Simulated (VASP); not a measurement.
# HfH2 (I4/mmm) in VASP: single point with LDA

Aim: the single point of HfH2 with LDA.

All numbers are computed with VASP 6.6.1; they aren't measurements. Logs are shortened: lines on timing, memory, paths and dates and some standing lists are left out, and cuts for length are marked.

### 1 The cell of the first run

Symmetry: I4/mmm, No. 139, tetragonal system. The conventional cell has a = 3.524 Å, b = 3.524 Å, c = 4.418 Å, α = 90.00°, β = 90.00°, γ = 90.00°. Hf (site symmetry 4/mmm) has 8 H at 2.08 Å within 2.8 Å. Within 2.8 Å of H (site symmetry -4m2) lie 4 Hf at 2.08 Å and 6 H at 2.21 to 2.49 Å.

### 2 Single point, LDA (9.14 Å³/atom)

Input file INCAR:

```
SYSTEM = HfH2
PREC = Accurate
ENCUT = 520
EDIFF = 1E-6
ISMEAR = -1
SIGMA = 0.03
LREAL = .FALSE.
LASPH = .TRUE.
NELM = 60
ALGO = Normal
ISIF = 2
LWAVE = .FALSE.
LCHARG = .FALSE.
NBANDS = 13
```

Input file KPOINTS:

```
Automatic mesh
0
G
  12 12 12
  0 0 0
```

Input file POSCAR:

```
HfH2
1.0
   -1.7618842032      1.7618842032      2.2091940800
    1.7618842032     -1.7618842032      2.2091940800
    1.7618842032      1.7618842032     -2.2091940800
Hf H
1 2
Direct
    0.0000000000      0.0000000000      0.0000000000
    0.7500000000      0.2500000000      0.5000000000
    0.2500000000      0.7500000000      0.5000000000
```

Potentials or basis: VASP PAW LDA potentials, release 64 (Hf_pv, H).

On the command line:

```
$ cat potpaw_LDA.64/Hf_pv/POTCAR potpaw_LDA.64/H/POTCAR > POTCAR
$ mpirun -np 1 vasp_std > vasp.out
```

OUTCAR:

```text
SYSTEM = HfH2
   PREC = Accurate
   ENCUT = 520
   EDIFF = 1E-6
   ISMEAR = -1
   LREAL = .FALSE.
   LASPH = .TRUE.
   NELM = 60
   ISIF = 2

 ion  position               nearest neighbor table
   1  0.000  0.000  0.000-   2 2.08   3 2.08   2 2.08   3 2.08   2 2.08   3 2.08   2 2.08   3 2.08

   2  0.750  0.250  0.500-   1 2.08   1 2.08   1 2.08   1 2.08
   3  0.250  0.750  0.500-   1 2.08   1 2.08   1 2.08   1 2.08

  LATTYP: Found a body centered tetragonal cell.
 ALAT       =     3.5237684064
 C/A-ratio  =     1.2538815411

  Lattice vectors:

 A1 = (  -1.7618842032,   1.7618842032,   2.2091940800)
 A2 = (   1.7618842032,  -1.7618842032,   2.2091940800)
 A3 = (   1.7618842032,   1.7618842032,  -2.2091940800)

Analysis of symmetry for initial positions (statically):
=====================================================================
 Subroutine PRICEL returns:
 Original cell was already a primitive cell.

 Routine SETGRP: Setting up the symmetry group for a
 body centered tetragonal supercell.

 Subroutine GETGRP returns: Found 16 space group operations
 (whereof 16 operations were pure point group operations)
 out of a pool of 16 trial point group operations.

The static configuration has the point symmetry D_4h.

Analysis of symmetry for dynamics (positions and initial velocities):
=====================================================================
 Subroutine PRICEL returns:
 Original cell was already a primitive cell.

 Routine SETGRP: Setting up the symmetry group for a
 body centered tetragonal supercell.

 Subroutine GETGRP returns: Found 16 space group operations
 (whereof 16 operations were pure point group operations)
 out of a pool of 16 trial point group operations.

The dynamic configuration has the point symmetry D_4h.

 Subroutine INISYM returns: Found 16 space group operations
 (whereof 16 operations are pure point group operations),
 and found     1 'primitive' translations

----------------------------------------------------------------------------------------

                                     Primitive cell

  volume of cell :      27.4314

  direct lattice vectors                    reciprocal lattice vectors
    -1.761884203  1.761884203  2.209194080     0.000000000  0.283787095  0.226326878
     1.761884203 -1.761884203  2.209194080     0.283787095  0.000000000  0.226326878
     1.761884203  1.761884203 -2.209194080     0.283787095  0.283787095  0.000000000

  length of vectors
     3.330016573  3.330016573  3.330016573     0.362986186  0.362986186  0.401335559

  position of ions in fractional coordinates (direct lattice)
     0.000000000  0.000000000  0.000000000
     0.750000000  0.250000000  0.500000000
     0.250000000  0.750000000  0.500000000

  ion indices of the primitive-cell ions
   primitive index   ion index
                 1           1
                 2           2
                 3           3

----------------------------------------------------------------------------------------

 KPOINTS: Automatic mesh

Automatic generation of k-mesh.
 Grid dimensions read from file:
 generate k-points for:   12   12   12

 Generating k-lattice:

  Cartesian coordinates                     Fractional coordinates (reciprocal lattice)
     0.000000000  0.023648925  0.018860573     0.083333333 -0.000000000  0.000000000
     0.023648925  0.000000000  0.018860573    -0.000000000  0.083333333  0.000000000
     0.023648925  0.023648925  0.000000000     0.000000000  0.000000000  0.083333333

  Length of vectors
     0.030248849  0.030248849  0.033444630

  Shift w.r.t. Gamma in fractional coordinates (k-lattice)
     0.000000000  0.000000000  0.000000000

 Subroutine IBZKPT returns following result:
 ===========================================

 Found    163 irreducible k-points:

 Following reciprocal coordinates:
            Coordinates               Weight
  0.000000  0.000000  0.000000      1.000000
  0.083333 -0.000000  0.000000      8.000000
  0.166667 -0.000000  0.000000      8.000000
  0.250000 -0.000000  0.000000      8.000000
  0.333333 -0.000000  0.000000      8.000000
  0.416667  0.000000  0.000000      8.000000
[... 16 lines left out ...]
  0.500000  0.166667  0.000000     16.000000
 -0.416667  0.166667  0.000000     16.000000
 [... further k-points ...]
   k-points           NKPTS =    163   k-points in BZ     NKDIM =    163   number of bands    NBANDS=     13
   number of dos      NEDOS =    301   number of ions     NIONS =      3
   total plane-waves  NPLWV =  21952
   dimension x,y,z NGX =    28 NGY =   28 NGZ =   28
   dimension x,y,z NGXF=    56 NGYF=   56 NGZF=   56
   ions per type =               1   2
   NGX,Y,Z   is equivalent  to a cutoff of  13.98, 13.98, 13.98 a.u.
   NGXF,Y,Z  is equivalent  to a cutoff of  27.96, 27.96, 27.96 a.u.
 SYSTEM =  HfH2
   PREC   = accura    normal or accurate (medium, high low for compatibility)
   ISTART =      0    job   : 0-new  1-cont  2-samecut
   ICHARG =      2    charge: 1-file 2-atom 10-const
   ISPIN  =      1    spin polarized calculation?
   LNONCOLLINEAR =      F non collinear calculations
   LSORBIT =      F    spin-orbit coupling
   LASPH  =      T    aspherical Exc in radial PAW
   ENCUT  =  520.0 eV  38.22 Ry    6.18 a.u.   6.19  6.19  6.19*2*pi/ulx,y,z
   NELM   =     60;   NELMIN=  2; NELMDL= -5     # of ELM steps
   EDIFF  = 0.1E-05   stopping-criterion for ELM
   LREAL  =      F    real-space projection
   EDIFFG = 0.1E-04   stopping-criterion for IOM
   NSW    =      0    number of steps for IOM
   IBRION =     -1    ionic relax: 0-MD 1-quasi-New 2-CG
   NFREE  =      0    steps in history (QN), initial steepest desc. (CG)
   ISIF   =      2    stress and relaxation
   ISYM   =      2    0-nonsym 1-usesym 2-fastsym
   POTIM  = 0.5000    time-step for ionic-motion
   TEBEG  =    0.0;   TEEND  =   0.0 temperature during run
   PSTRESS=    0.0 pullay stress
   NELECT =      12.0000    total number of electrons
   NUPDOWN=      -1.0000    fix difference up-down
   EMIN   =  10.00;   EMAX   =-10.00  energy-range for DOS
   EFERMI =   0.00;   METHOD = LEGACY
   ISMEAR =    -1;   SIGMA  =   0.03  broadening in eV -4-tet -1-fermi 0-gaus
   EFERMI_NEDOS =   21; number of points for ismear=-14 and -15
   IALGO  =     38    algorithm
   IMIX   =      4    mixing-type and parameters
     AMIX     =   0.40;   BMIX     =  1.00
     AMIX_MAG =   1.60;   BMIX_MAG =  1.00
  volume/ion in A,a.u.               =       9.14        61.71
  Fermi-wavevector in a.u.,A,eV,Ry     =   1.242756  2.348467 21.013401  1.544441
  Thomas-Fermi vector in A             =   2.377096
   LORBIT       =      0    0 simple, 1 ext, 2 COOP (PROOUT), +10 PAW based schemes
   GGA     = CA    functional components
   LHFCALC =     F    Hartree Fock is set to
   AEXX    =    0.0000 exact exchange contribution
   IVDW    =     0    specifies the selected vdW correction
   LEPSILON=     F    determine dielectric tensor
   LRPA    =     F    only Hartree local field effects (RPA)
 non-spin polarized calculation
  energy-cutoff  :      520.00
  volume of cell :       27.43
 maximum number of plane-waves:       765
 NGX is ok and might be reduce to    28

 number of electron      11.9999999 magnetization

 Free energy of the ion-electron system (eV)
  ---------------------------------------------------
  ext. energy  EPLUGINS =         0.00000000
  ---------------------------------------------------
  free energy    TOTEN  =       -19.38455386 eV

  energy without entropy =      -19.38257495  energy(sigma->0) =      -19.38356441

 E-fermi :   4.9341     XC(G=0): -11.4303

 val. band max:        4.9220275081   @ k =  -0.0833   0.1667   0.0833
 cond. band min:       4.9373747804   @ k =  -0.0833   0.3333   0.0833
 fundamental gap:      0.0153472722
 Fermi energy:         4.9341192346

 k-point     1 :       0.0000    0.0000    0.0000
  band No.  band energies     occupation
      1     -25.9720      2.00000
      2     -25.9720      2.00000
      3     -25.9191      2.00000
      4      -5.9939      2.00000
      5       3.8045      2.00000
      6       4.4689      2.00000
      7       4.4689      2.00000
      8       5.2100      0.00020
      9       6.6776      0.00000
     10       7.9380      0.00000
     11      16.1737      0.00000
     12      16.3659      0.00000
     13      16.6665      0.00000

 k-point     2 :       0.0833   -0.0000    0.0000
  band No.  band energies     occupation
      1     -25.9979      2.00000
      2     -25.9789      2.00000
      3     -25.9304      2.00000
      4      -5.8105      2.00000
      5       2.6395      2.00000
      6       4.5504      1.99999
      7       4.9494      0.75019
      8       6.2003      0.00000
      9       6.6294      0.00000
     10       7.8167      0.00000
     11      15.0695      0.00000
     12      16.3536      0.00000
     13      17.0535      0.00000

 k-point     3 :       0.1667   -0.0000    0.0000
  band No.  band energies     occupation
      1     -26.0857      2.00000
      2     -25.9977      2.00000
      3     -25.9429      2.00000
      4      -5.2946      2.00000
      5       1.3924      2.00000
      6       4.6811      1.99957
      7       5.2591      0.00004
      8       6.6603      0.00000
      9       7.4483      0.00000
     10       8.0792      0.00000
     11      13.8302      0.00000
     12      16.3478      0.00000
     13      17.8688      0.00000

 k-point     4 :       0.2500   -0.0000    0.0000
  band No.  band energies     occupation
      1     -26.2104      2.00000
      2     -26.0233      2.00000
      3     -25.9521      2.00000
      4      -4.5550      2.00000
      5       0.4593      2.00000
      6       4.6274      1.99993
      7       5.5317      0.00000
      8       7.1132      0.00000
      9       7.4187      0.00000
     10       9.5221      0.00000
     11      13.1795      0.00000
     12      15.5505      0.00000
     13      16.3786      0.00000

 k-point     5 :       0.3333   -0.0000    0.0000
  band No.  band energies     occupation
      1     -26.3330      2.00000
      2     -26.0488      2.00000
      3     -25.9599      2.00000
      4      -3.8010      2.00000
      5      -0.0663      2.00000
      6       4.4193      2.00000
      7       5.5799      0.00000
      8       7.7590      0.00000
      9       7.9929      0.00000
     10       9.9196      0.00000
     11      12.8289      0.00000
     12      14.3936      0.00000
     13      16.3648      0.00000
[... 257 lines left out ...]
 k-point    22 :       0.4167    0.1667    0.0000
  band No.  band energies     occupation
      1     -26.4079      2.00000
      2     -26.1424      2.00000
      3     -26.0011      2.00000
      4      -2.5789      2.00000
      5      -0.4961      2.00000
      6       3.5999      2.00000
      7       5.7309      0.00000
      8       8.2422      0.00000
      9       9.5366      0.00000
     10      10.1408      0.00000
     11      11.6602      0.00000
     12      13.8544      0.00000
     13      16.3594      0.00000

 k-point    23 :       0.5000    0.1667    0.0000
  band No.  band energies     occupation
      1     -26.4006      2.00000
      2     -26.1242      2.00000
      3     -26.0084      2.00000
      4      -2.6813      2.00000
      5      -0.4141      2.00000
      6       3.5129      2.00000
      7       5.7414      0.00000
      8       8.5727      0.00000
      9       8.8414      0.00000
     10      10.4077      0.00000
     11      11.7442      0.00000
     12      14.2507      0.00000
     13      16.0530      0.00000

 k-point    24 :      -0.4167    0.1667    0.0000
  band No.  band energies     occupation
      1     -26.3507      2.00000
      2     -26.0889      2.00000
      3     -26.0092      2.00000
      4      -3.0891      2.00000
      5      -0.3976      2.00000
      6       3.6687      2.00000
      7       5.8350      0.00000
      8       7.7331      0.00000
      9       8.7217      0.00000
     10      11.0913      0.00000
     11      12.2680      0.00000
     12      14.0351      0.00000
     13      16.1870      0.00000

 [... further k-points ...]

------------------------ aborting loop because EDIFF is reached ----------------------------------------

  FORCE on cell =-STRESS in cart. coord.  units (eV):
  Direction    XX          YY          ZZ          XY          YZ          ZX
  --------------------------------------------------------------------------------------
  -------------------------------------------------------------------------------------
  Total       -2.2510351     -2.2510351     -2.3218716      0.0000000     -0.0000000      0.0000000
  in kB     -131.4753307   -131.4753307   -135.6126479      0.0000000     -0.0000000      0.0000000
  external PRESSURE =    -132.8544364 kB  Pullay stress =       0.0000000 kB

 VOLUME and BASIS-vectors are now :
 -----------------------------------------------------------------------------
  energy-cutoff  :      520.00
  volume of cell :       27.43
      direct lattice vectors                 reciprocal lattice vectors
    -1.761884203  1.761884203  2.209194080     0.000000000  0.283787095  0.226326878
     1.761884203 -1.761884203  2.209194080     0.283787095  0.000000000  0.226326878
     1.761884203  1.761884203 -2.209194080     0.283787095  0.283787095  0.000000000

 POSITION                                       TOTAL-FORCE (eV/Angst)
 -----------------------------------------------------------------------------------
      0.00000      0.00000      0.00000        -0.000000     -0.000000      0.000000
      0.00000      1.76188      1.10460         0.000000     -0.000000      0.000000
      1.76188      0.00000      1.10460        -0.000000      0.000000     -0.000000
 -----------------------------------------------------------------------------------
    total drift:                               -0.000000     -0.000000      0.000000

  FREE ENERGIE OF THE ION-ELECTRON SYSTEM (eV)
  ---------------------------------------------------
  free  energy   TOTEN  =       -19.3845538634 eV

  energy  without entropy=      -19.3825749502  energy(sigma->0) =      -19.38356441
```

Wall time 36 s (1 thread of Intel Xeon Platinum 8488C (Sapphire Rapids), shared host); peak memory 0.18 GiB.

Results:

- Free energy: -19.3846 eV
- Pressure: -13.3 GPa
- Band gap on the k mesh: zero (bands 6 and 7 overlap by 1.04 eV)

Stress tensor (GPa, compression positive):
```
-13.15   0.00   0.00
  0.00 -13.15   0.00
  0.00   0.00 -13.56
```

Caveat: the cell stands under tension; spin-orbit coupling is left out, which moves the levels of the heavy elements.
